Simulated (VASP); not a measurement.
# Cs (Im-3m) in VASP: relaxation of cell and atoms with PBE+D3(BJ)

Aim: the relaxation of cell and atoms of Cs with PBE+D3(BJ).

Everything below comes from runs of VASP 6.6.1. Logs are shortened: lines on timing, memory, paths and dates and some standing lists are left out, and cuts for length are marked.

**1. The cell of the first run**

The structure is cubic, space group Im-3m (No. 229). Conventional cell: a = 6.257 Å, b = 6.257 Å, c = 6.257 Å, α = 90.00°, β = 90.00°, γ = 90.00°.

**2. Relaxation of cell and atoms, PBE+D3(BJ)**

File INCAR:

```
  PREC = Accurate
  ENCUT = 500
  EDIFF = 1E-7
  ISMEAR = 0
  SIGMA = 0.1
  LREAL = False
  LASPH = True
  NELM = 120
  ALGO = Normal
  ISIF = 3
  LWAVE = False
  LCHARG = False
  GGA = PE
  IVDW = 12
  IBRION = 2
  NSW = 100
  EDIFFG = -0.005
  GGA_COMPAT = False
  NELMIN = 4
```

File KPOINTS:

```
Automatic mesh
0
Gamma
  10 10 10
```

File POSCAR:

```
Cs
1.0
   -3.1284650614      3.1284650614      3.1284650614
    3.1284650614     -3.1284650614      3.1284650614
    3.1284650614      3.1284650614     -3.1284650614
Cs
1
Direct
    0.0000000000      0.0000000000      0.0000000000
```

Potentials or basis: VASP PAW PBE potentials, release 64 (Cs_sv).

Command:

```sh
> cat potpaw_PBE.64/Cs_sv/POTCAR > POTCAR
> mpirun -np 1 vasp_std > vasp.out
```

OUTCAR:

```text
PREC = Accurate
   ENCUT = 500
   EDIFF = 1E-7
   ISMEAR = 0
   LREAL = False
   LASPH = True
   NELM = 120
   ISIF = 3
   GGA = PE
   IVDW = 12
   IBRION = 2
   NSW = 100
   EDIFFG = -0.005
   NELMIN = 4
 IVDW          = 12

 ion  position               nearest neighbor table
   1  0.000  0.000  0.000-

  LATTYP: Found a body centered cubic cell.
 ALAT       =     6.2569301228

  Lattice vectors:

 A1 = (  -3.1284650614,   3.1284650614,   3.1284650614)
 A2 = (   3.1284650614,  -3.1284650614,   3.1284650614)
 A3 = (   3.1284650614,   3.1284650614,  -3.1284650614)

Analysis of symmetry for initial positions (statically):
=====================================================================
 Subroutine PRICEL returns:
 Original cell was already a primitive cell.

 Routine SETGRP: Setting up the symmetry group for a
 body centered cubic supercell.

 Subroutine GETGRP returns: Found 48 space group operations
 (whereof 48 operations were pure point group operations)
 out of a pool of 48 trial point group operations.

The static configuration has the point symmetry O_h .

Analysis of symmetry for dynamics (positions and initial velocities):
=====================================================================
 Subroutine PRICEL returns:
 Original cell was already a primitive cell.

 Routine SETGRP: Setting up the symmetry group for a
 body centered cubic supercell.

 Subroutine GETGRP returns: Found 48 space group operations
 (whereof 48 operations were pure point group operations)
 out of a pool of 48 trial point group operations.

The dynamic configuration has the point symmetry O_h .

 Subroutine INISYM returns: Found 48 space group operations
 (whereof 48 operations are pure point group operations),
 and found     1 'primitive' translations

----------------------------------------------------------------------------------------

                                     Primitive cell

  volume of cell :     122.4768

  direct lattice vectors                    reciprocal lattice vectors
    -3.128465061  3.128465061  3.128465061     0.000000000  0.159822785  0.159822785
     3.128465061 -3.128465061  3.128465061     0.159822785  0.000000000  0.159822785
     3.128465061  3.128465061 -3.128465061     0.159822785  0.159822785  0.000000000

  length of vectors
     5.418660436  5.418660436  5.418660436     0.226023551  0.226023551  0.226023551

  position of ions in fractional coordinates (direct lattice)
     0.000000000  0.000000000  0.000000000

[... 64 lines left out ...]
   NGXF,Y,Z  is equivalent  to a cutoff of  24.54, 24.54, 24.54 a.u.
 SYSTEM =  unknown system
   PREC   = accura    normal or accurate (medium, high low for compatibility)
   ISTART =      0    job   : 0-new  1-cont  2-samecut
   ICHARG =      2    charge: 1-file 2-atom 10-const
   ISPIN  =      1    spin polarized calculation?
   LNONCOLLINEAR =      F non collinear calculations
   LSORBIT =      F    spin-orbit coupling
   LASPH  =      T    aspherical Exc in radial PAW
   ENCUT  =  500.0 eV  36.75 Ry    6.06 a.u.   9.88  9.88  9.88*2*pi/ulx,y,z
   NELM   =    120;   NELMIN=  4; NELMDL= -5     # of ELM steps
   EDIFF  = 0.1E-06   stopping-criterion for ELM
   LREAL  =      F    real-space projection
   EDIFFG = -.5E-02   stopping-criterion for IOM
   NSW    =    100    number of steps for IOM
   IBRION =      2    ionic relax: 0-MD 1-quasi-New 2-CG
   NFREE  =      1    steps in history (QN), initial steepest desc. (CG)
   ISIF   =      3    stress and relaxation
   ISYM   =      2    0-nonsym 1-usesym 2-fastsym
   POTIM  = 0.5000    time-step for ionic-motion
   TEBEG  =    0.0;   TEEND  =   0.0 temperature during run
   PSTRESS=    0.0 pullay stress
   NELECT =       9.0000    total number of electrons
   NUPDOWN=      -1.0000    fix difference up-down
   EMIN   =  10.00;   EMAX   =-10.00  energy-range for DOS
   EFERMI =   0.00;   METHOD = LEGACY
   ISMEAR =     0;   SIGMA  =   0.10  broadening in eV -4-tet -1-fermi 0-gaus
   EFERMI_NEDOS =   21; number of points for ismear=-14 and -15
   IALGO  =     38    algorithm
   IMIX   =      4    mixing-type and parameters
     AMIX     =   0.40;   BMIX     =  1.00
     AMIX_MAG =   1.60;   BMIX_MAG =  1.00
  volume/ion in A,a.u.               =     122.48       826.51
  Fermi-wavevector in a.u.,A,eV,Ry     =   0.685706  1.295796  6.397353  0.470192
  Thomas-Fermi vector in A             =   1.765724
   LORBIT       =      0    0 simple, 1 ext, 2 COOP (PROOUT), +10 PAW based schemes
   GGA     = PE    functional components
   LHFCALC =     F    Hartree Fock is set to
   AEXX    =    0.0000 exact exchange contribution
   IVDW    =    12    specifies the selected vdW correction
   LEPSILON=     F    determine dielectric tensor
   LRPA    =     F    only Hartree local field effects (RPA)
 conjugate gradient relaxation of ions
 non-spin polarized calculation
 Gauss-broadening in eV      SIGMA  =   0.10
  energy-cutoff  :      500.00
  volume of cell :      122.48
 maximum number of plane-waves:      3132
   NGX = 19   NGY = 19   NGZ = 19

--------------------------------------- Ionic step        1  -------------------------------------------

 number of electron       8.9999999 magnetization

 Free energy of the ion-electron system (eV)
  ---------------------------------------------------
  ext. energy  EPLUGINS =         0.00000000
  ---------------------------------------------------
  free energy    TOTEN  =        -0.84995907 eV

  energy without entropy =       -0.84089744  energy(sigma->0) =       -0.84542825

------------------------ aborting loop because EDIFF is reached ----------------------------------------

 Edisp (eV)   -0.08362

 E8    (eV) :    -0.0502
[... 108 lines left out ...]
--------------------------------------- Ionic step        4  -------------------------------------------

 number of electron       8.9999998 magnetization

 Free energy of the ion-electron system (eV)
  ---------------------------------------------------
  ext. energy  EPLUGINS =         0.00000000
  ---------------------------------------------------
  free energy    TOTEN  =        -0.84873506 eV

  energy without entropy =       -0.83929734  energy(sigma->0) =       -0.84401620

 E-fermi :   0.5835     XC(G=0):  -5.5289

 val. band max:        0.5547863786   @ k =  -0.3000   0.3000   0.3000
 cond. band min:       0.5921997329   @ k =   0.5000   0.0000   0.0000
 fundamental gap:      0.0374133543
 Fermi energy:         0.5834843559

 k-point     1 :       0.0000    0.0000    0.0000
  band No.  band energies     occupation
      1     -23.2552      2.00000
      2      -9.9903      2.00000
      3      -9.9903      2.00000
      4      -9.9903      2.00000
      5      -1.1502      2.00000
      6       3.0981      0.00000
      7       3.0981      0.00000
      8       3.0981      0.00000
[... 243 lines left out ...]
 k-point    24 :      -0.3000    0.3000    0.1000
  band No.  band energies     occupation
      1     -23.2490      2.00000
      2     -10.0953      2.00000
      3     -10.0309      2.00000
      4     -10.0026      2.00000
      5      -0.1159      2.00000
      6       2.0834      0.00000
      7       2.5343      0.00000
      8       3.3674      0.00000

 [... further k-points ...]

------------------------ aborting loop because EDIFF is reached ----------------------------------------

 Edisp (eV)   -0.09317

 E8    (eV) :    -0.0557
[... 24 lines left out ...]
  FREE ENERGIE OF THE ION-ELECTRON SYSTEM (eV)
  ---------------------------------------------------
  free  energy   TOTEN  =        -0.9419020887 eV

  energy  without entropy=       -0.9324643757  energy(sigma->0) =       -0.93718323

 reached required accuracy - stopping structural energy minimisation
```

OSZICAR:

```text
N       E                     dE             d eps       ncg     rms          rms(c)
DAV:   1     0.545649418227E+02    0.54565E+02   -0.27729E+03   752   0.744E+02
DAV:   2     0.395795740390E+01   -0.50607E+02   -0.49930E+02  1024   0.119E+02
DAV:   3    -0.781087645513E+00   -0.47390E+01   -0.47383E+01   760   0.456E+01
[... 31 lines left out ...]
DAV:   3    -0.848726074598E+00    0.70166E-02   -0.26302E-02   816   0.975E-01    0.676E-02
DAV:   4    -0.848729313731E+00   -0.32391E-05   -0.10544E-04   872   0.922E-02    0.306E-02
DAV:   5    -0.848739008923E+00   -0.96952E-05   -0.24484E-05   960   0.358E-02    0.596E-03
DAV:   6    -0.848735141770E+00    0.38672E-05   -0.12040E-06  1016   0.102E-02    0.603E-04
DAV:   7    -0.848735055441E+00    0.86329E-07   -0.72917E-08   696   0.218E-03
   4 F= -.94190209E+00 E0= -.93718323E+00  d E =-.832611E-02
```

CONTCAR:

```text
Cs
   1.00000000000000
    -3.0148706405425831    3.0148706405425831    3.0148706405425831
     3.0148706405425831   -3.0148706405425831    3.0148706405425831
     3.0148706405425831    3.0148706405425831   -3.0148706405425831
  Cs
     1
Direct
     1.0000000000000000    1.0000000000000000    1.0000000000000000

  0.00000000E+00  0.00000000E+00  0.00000000E+00
```

Wall time 1.8 min (1 thread of Intel Xeon 8481C, shared host); peak memory 0.28 GiB.

Results:

- Free energy: -0.9419 eV
- Relaxed volume: 109.61 Å³/atom
- Relaxed cell: a = 5.222 Å, b = 5.222 Å, c = 5.222 Å, α = 109.47°, β = 109.47°, γ = 109.47°
- Space group after relaxing (to 0.1 Å): Im-3m (No. 229)
- Energy gained by relaxing: 8.3 meV/atom
- Ionic steps: 4
- Pressure after relaxing: 0.0 GPa
- Band gap on the k mesh: zero (an odd number of electrons rules out a gap without spin polarisation)
- Dispersion energy per atom: -0.093 eV

Step by step:
| step | energy change (eV) | largest force (eV/Å) | pressure (GPa) | volume (Å³) |
| --- | --- | --- | --- | --- |
| 1 | 0.0000 | 0.0000 | -0.20 | 122.48 |
| 2 | -0.0030 | 0.0000 | -0.16 | 119.84 |
| 3 | -0.0080 | 0.0000 | -0.04 | 112.15 |
| 4 | -0.0083 | 0.0000 | 0.00 | 109.61 |

Final structure:
```
Cs
1.0
    -3.01487    3.01487    3.01487
     3.01487   -3.01487    3.01487
     3.01487    3.01487   -3.01487
Cs
1
Direct
  0.00000 0.00000 0.00000
```

Levels at points of the mesh, in eV from the Fermi level:
| k point | band 1 | band 2 | band 3 | band 4 | band 5 | band 6 | band 7 | band 8 |
| --- | --- | --- | --- | --- | --- | --- | --- | --- |
| (0.00, 0.00, 0.00) | -23.84 | -10.57 | -10.57 | -10.57 | -1.73 | 2.51 | 2.51 | 2.51 |
| (0.50, 0.00, 0.00) | -23.83 | -10.74 | -10.63 | -10.57 | 0.01 | 0.92 | 1.63 | 3.26 |
| (0.50, 0.50, 0.50) | -23.82 | -10.69 | -10.69 | -10.69 | 0.60 | 0.60 | 3.13 | 3.13 |

Caveat: spin-orbit coupling is left out, which moves the levels of the heavy elements.

The gap in the log of VASP goes by the Fermi energy; the results here count the filled bands.